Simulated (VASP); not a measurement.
# SbAsAu in VASP: single point with PBE

Aim: the single point of SbAsAu with PBE.

All numbers are computed with VASP 6.6.1; they aren't measurements. Logs are shortened: lines on timing, memory, paths and dates and some standing lists are left out, and cuts for length are marked.

### Step 1. The cell of the first run

The cell holds a sheet with vacuum, 3 atoms: a = 6.067 Å, b = 6.067 Å, c = 14.000 Å, α = 90.00°, β = 90.00°, γ = 120.00°.

The cell was generated, and may not be a known phase.

### Step 2. Single point, PBE

Contents of INCAR:

```
SYSTEM = SbAsAu
  PREC = Accurate
  ENCUT = 400
  EDIFF = 1E-6
  ISMEAR = 0
  SIGMA = 0.1
  LREAL = .False.
  LASPH = .True.
  NELM = 120
  ALGO = Normal
  ISIF = 2
  LWAVE = .False.
  LCHARG = .True.
  LDIPOL = .True.
  IDIPOL = 3
  DIPOL = 0.5 0.5 0.500
  GGA = PE
  LELF = .True.
  LVHAR = .True.
  LVACPOTAV = .True.
  NBANDS = 18
  GGA_COMPAT = .False.
  NELMDL = -8
```

Contents of KPOINTS:

```
Automatic mesh
0
Gamma
  3 3 1
  0 0 0
```

Contents of POSCAR:

```
SbAsAu
1.0
    6.0667700000      0.0000000000      0.0000000000
   -3.0333850000      5.2539770000      0.0000000000
    0.0000000000      0.0000000000     14.0000000000
Sb As Au
1 1 1
Direct
    0.0000000000      0.0000000000      0.5000000000
    0.3333333300      0.6666666700      0.5000000000
    0.6666666700      0.3333333300      0.5000000000
```

Potentials or basis: VASP PAW PBE potentials, release 64 (Sb, As, Au).

Run with:

```console
$ cat potpaw_PBE.64/Sb/POTCAR potpaw_PBE.64/As/POTCAR potpaw_PBE.64/Au/POTCAR > POTCAR
$ mpirun -np 1 vasp_std > vasp.out
```

OUTCAR:

```text
SYSTEM = SbAsAu
   PREC = Accurate
   ENCUT = 400
   EDIFF = 1E-6
   ISMEAR = 0
   LREAL = .False.
   LASPH = .True.
   NELM = 120
   ISIF = 2
   GGA = PE
   NELMDL = -8

 ion  position               nearest neighbor table
   1  0.000  0.000  0.500-   3 3.50   3 3.50   3 3.50
   2  0.333  0.667  0.500-
   3  0.667  0.333  0.500-   1 3.50   1 3.50   1 3.50

  LATTYP: Found a hexagonal cell.
 ALAT       =     6.0667700000
 C/A-ratio  =     2.3076530015

  Lattice vectors:

 A1 = (   6.0667700000,   0.0000000000,   0.0000000000)
 A2 = (  -3.0333850000,   5.2539770000,   0.0000000000)
 A3 = (   0.0000000000,   0.0000000000,  14.0000000000)

Analysis of symmetry for initial positions (statically):
=====================================================================
 Subroutine PRICEL returns:
 Original cell was already a primitive cell.

 Routine SETGRP: Setting up the symmetry group for a
 hexagonal supercell.

 Subroutine GETGRP returns: Found 12 space group operations
 (whereof 12 operations were pure point group operations)
 out of a pool of 24 trial point group operations.

The static configuration has the point symmetry D_3h.

Analysis of symmetry for dynamics (positions and initial velocities):
=====================================================================
 Subroutine PRICEL returns:
 Original cell was already a primitive cell.

 Routine SETGRP: Setting up the symmetry group for a
 hexagonal supercell.

 Subroutine GETGRP returns: Found 12 space group operations
 (whereof 12 operations were pure point group operations)
 out of a pool of 24 trial point group operations.

The dynamic configuration has the point symmetry D_3h.

 Subroutine INISYM returns: Found 12 space group operations
 (whereof 12 operations are pure point group operations),
 and found     1 'primitive' translations

----------------------------------------------------------------------------------------

                                     Primitive cell

  volume of cell :     446.2454

  direct lattice vectors                    reciprocal lattice vectors
     6.066770000  0.000000000  0.000000000     0.164832357  0.095166005  0.000000000
    -3.033385000  5.253977000  0.000000000     0.000000000  0.190332009  0.000000000
     0.000000000  0.000000000 14.000000000     0.000000000  0.000000000  0.071428571

  length of vectors
     6.066770000  6.066770053 14.000000000     0.190332011  0.190332009  0.071428571

  position of ions in fractional coordinates (direct lattice)
     0.000000000  0.000000000  0.500000000
     0.333333330  0.666666670  0.500000000
     0.666666670  0.333333330  0.500000000

  ion indices of the primitive-cell ions
   primitive index   ion index
                 1           1
                 2           2
                 3           3

----------------------------------------------------------------------------------------

 KPOINTS: Automatic mesh

Automatic generation of k-mesh.
 Grid dimensions read from file:
 generate k-points for:    3    3    1

 Generating k-lattice:

  Cartesian coordinates                     Fractional coordinates (reciprocal lattice)
     0.054944119  0.031722002  0.000000000     0.333333333 -0.000000000  0.000000000
     0.000000000  0.063444003  0.000000000     0.000000000  0.333333333  0.000000000
     0.000000000  0.000000000  0.071428571     0.000000000  0.000000000  1.000000000

  Length of vectors
     0.063444004  0.063444003  0.071428571

  Shift w.r.t. Gamma in fractional coordinates (k-lattice)
     0.000000000  0.000000000  0.000000000

 Subroutine IBZKPT returns following result:
 ===========================================

 Found      3 irreducible k-points:

 Following reciprocal coordinates:
            Coordinates               Weight
  0.000000  0.000000  0.000000      1.000000
  0.333333 -0.000000  0.000000      6.000000
  0.333333  0.333333  0.000000      2.000000
   k-points           NKPTS =      3   k-points in BZ     NKDIM =      3   number of bands    NBANDS=     18
   number of dos      NEDOS =    301   number of ions     NIONS =      3
   total plane-waves  NPLWV = 153600
   dimension x,y,z NGX =    40 NGY =   40 NGZ =   96
   dimension x,y,z NGXF=    80 NGYF=   80 NGZF=  192
   ions per type =               1   1   1
   NGX,Y,Z   is equivalent  to a cutoff of  10.96, 10.96, 11.40 a.u.
   NGXF,Y,Z  is equivalent  to a cutoff of  21.92, 21.92, 22.80 a.u.
 SYSTEM =  SbAsAu
   PREC   = accura    normal or accurate (medium, high low for compatibility)
   ISTART =      0    job   : 0-new  1-cont  2-samecut
   ICHARG =      2    charge: 1-file 2-atom 10-const
   ISPIN  =      1    spin polarized calculation?
   LNONCOLLINEAR =      F non collinear calculations
   LSORBIT =      F    spin-orbit coupling
   LASPH  =      T    aspherical Exc in radial PAW
   ENCUT  =  400.0 eV  29.40 Ry    5.42 a.u.   9.89  9.89 22.83*2*pi/ulx,y,z
   NELM   =    120;   NELMIN=  2; NELMDL= -8     # of ELM steps
   EDIFF  = 0.1E-05   stopping-criterion for ELM
   LREAL  =      F    real-space projection
   EDIFFG = 0.1E-04   stopping-criterion for IOM
   NSW    =      0    number of steps for IOM
   IBRION =     -1    ionic relax: 0-MD 1-quasi-New 2-CG
   NFREE  =      0    steps in history (QN), initial steepest desc. (CG)
   ISIF   =      2    stress and relaxation
   ISYM   =      2    0-nonsym 1-usesym 2-fastsym
   POTIM  = 0.5000    time-step for ionic-motion
   TEBEG  =    0.0;   TEEND  =   0.0 temperature during run
   PSTRESS=    0.0 pullay stress
   NELECT =      21.0000    total number of electrons
   NUPDOWN=      -1.0000    fix difference up-down
   EMIN   =  10.00;   EMAX   =-10.00  energy-range for DOS
   EFERMI =   0.00;   METHOD = LEGACY
   ISMEAR =     0;   SIGMA  =   0.10  broadening in eV -4-tet -1-fermi 0-gaus
   EFERMI_NEDOS =   21; number of points for ismear=-14 and -15
   IALGO  =     38    algorithm
   IMIX   =      4    mixing-type and parameters
     AMIX     =   0.40;   BMIX     =  1.00
     AMIX_MAG =   1.60;   BMIX_MAG =  1.00
  volume/ion in A,a.u.               =     148.75      1003.80
  Fermi-wavevector in a.u.,A,eV,Ry     =   0.591049  1.116920  4.753042  0.349339
  Thomas-Fermi vector in A             =   1.639327
   LORBIT       =      0    0 simple, 1 ext, 2 COOP (PROOUT), +10 PAW based schemes
   GGA     = PE    functional components
   LHFCALC =     F    Hartree Fock is set to
   AEXX    =    0.0000 exact exchange contribution
   IVDW    =     0    specifies the selected vdW correction
   LEPSILON=     F    determine dielectric tensor
   LRPA    =     F    only Hartree local field effects (RPA)
 non-spin polarized calculation
 Gauss-broadening in eV      SIGMA  =   0.10
  energy-cutoff  :      400.00
  volume of cell :      446.25
 maximum number of plane-waves:      8154
 NGX is ok and might be reduce to    40

 number of electron      21.0000000 magnetization

 dipolmoment           0.000000      0.000000      0.000000 electrons x Angstroem

 Free energy of the ion-electron system (eV)
  ---------------------------------------------------
  ext. energy  EPLUGINS =         0.00000000
  ---------------------------------------------------
  free energy    TOTEN  =        -7.11588804 eV

  energy without entropy =       -7.07854836  energy(sigma->0) =       -7.09721820

 E-fermi :  -3.4490     XC(G=0):  -2.8538

 val. band max:       -3.4669506138   @ k =   0.3333   0.3333   0.0000
 cond. band min:      -3.3586090338   @ k =   0.3333  -0.0000   0.0000
 fundamental gap:      0.1083415800
 Fermi energy:        -3.4489892318

 k-point     1 :       0.0000    0.0000    0.0000
  band No.  band energies     occupation
      1     -13.3772      2.00000
      2     -11.3452      2.00000
      3      -6.4012      2.00000
      4      -6.4012      2.00000
      5      -5.6107      2.00000
      6      -5.6107      2.00000
      7      -5.5246      2.00000
      8      -4.4186      2.00000
      9      -4.0961      2.00000
     10      -4.0961      2.00000
     11      -3.9141      2.00000
     12      -3.0406      0.00000
     13      -3.0406      0.00000
     14      -2.6491      0.00000
     15       1.0678      0.00000
     16       1.3772      0.00000
     17       2.6323      0.00000
     18       2.8919      0.00000

 k-point     2 :       0.3333   -0.0000    0.0000
  band No.  band energies     occupation
      1     -13.1768      2.00000
      2     -11.6769      2.00000
      3      -6.1451      2.00000
      4      -6.0324      2.00000
      5      -5.8332      2.00000
      6      -5.6848      2.00000
      7      -5.6147      2.00000
      8      -5.2440      2.00000
      9      -5.1312      2.00000
     10      -3.9650      2.00000
     11      -3.3586      0.20119
     12      -3.0819      0.00000
     13      -1.6741      0.00000
     14      -1.1261      0.00000
     15       0.9585      0.00000
     16       1.5132      0.00000
     17       2.2390      0.00000
     18       2.7913      0.00000

 k-point     3 :       0.3333    0.3333    0.0000
  band No.  band energies     occupation
      1     -13.0524      2.00000
      2     -11.8422      2.00000
      3      -6.7743      2.00000
      4      -5.8877      2.00000
      5      -5.8618      2.00000
      6      -5.6691      2.00000
      7      -5.6584      2.00000
      8      -5.3565      2.00000
      9      -3.6082      1.97563
     10      -3.6065      1.97405
     11      -3.5297      1.74624
     12      -3.4670      1.20051
     13      -2.4795      0.00000
     14      -1.0868      0.00000
     15       0.4662      0.00000
     16       2.4323      0.00000
     17       2.5794      0.00000
     18       3.1762      0.00000

------------------------ aborting loop because EDIFF is reached ----------------------------------------

  FORCE on cell =-STRESS in cart. coord.  units (eV):
  Direction    XX          YY          ZZ          XY          YZ          ZX
  --------------------------------------------------------------------------------------
  -------------------------------------------------------------------------------------
  Total       -9.6507856     -9.6507858     -0.0181803      0.0000000      0.0000000      0.0000000
  in kB      -34.6497030    -34.6497038     -0.0652736      0.0000000      0.0000000      0.0000000
  external PRESSURE =     -23.1215601 kB  Pullay stress =       0.0000000 kB

 VOLUME and BASIS-vectors are now :
 -----------------------------------------------------------------------------
  energy-cutoff  :      400.00
  volume of cell :      446.25
      direct lattice vectors                 reciprocal lattice vectors
     6.066770000  0.000000000  0.000000000     0.164832357  0.095166005  0.000000000
    -3.033385000  5.253977000  0.000000000     0.000000000  0.190332009  0.000000000
     0.000000000  0.000000000 14.000000000     0.000000000  0.000000000  0.071428571

 POSITION                                       TOTAL-FORCE (eV/Angst)
 -----------------------------------------------------------------------------------
      0.00000      0.00000      7.00000        -0.000000      0.000000      0.000000
     -0.00000      3.50265      7.00000         0.000000      0.000000      0.000000
      3.03339      1.75133      7.00000        -0.000000     -0.000000      0.000000
 -----------------------------------------------------------------------------------
    total drift:                               -0.000009      0.000005      0.000000

  FREE ENERGIE OF THE ION-ELECTRON SYSTEM (eV)
  ---------------------------------------------------
  free  energy   TOTEN  =        -7.1158880438 eV

  energy  without entropy=       -7.0785483636  energy(sigma->0) =       -7.09721820

 vacuum level on the upper side and lower side of the slab         1.862         1.862
```

It used 45 s of CPU time on 1 thread of Intel(R) Xeon(R) Processor (Emerald Rapids), on a shared host.

What came out:

| Property | Result |
| --- | --- |
| Free energy | -7.1159 eV |
| Band gap on the k mesh | zero (an odd number of electrons rules out a gap without spin polarisation) |

Levels at points of the mesh, in eV from the Fermi level:
| k point | band 7 | band 8 | band 9 | band 10 | band 11 | band 12 | band 13 | band 14 | band 15 | band 16 |
| --- | --- | --- | --- | --- | --- | --- | --- | --- | --- | --- |
| (0.00, 0.00, 0.00) | -2.08 | -0.97 | -0.65 | -0.65 | -0.47 | 0.41 | 0.41 | 0.80 | 4.52 | 4.83 |

Caveat: the k points lie up to 0.40 Å⁻¹ apart, too coarse for converged energies and pressures of a metal; spin-orbit coupling is left out, which moves the levels of the heavy elements; an odd number of electrons without spin polarisation forces a metal; a magnetic or distorted state may lie lower.

The gap in the log of VASP goes by the Fermi energy; the results here count the filled bands.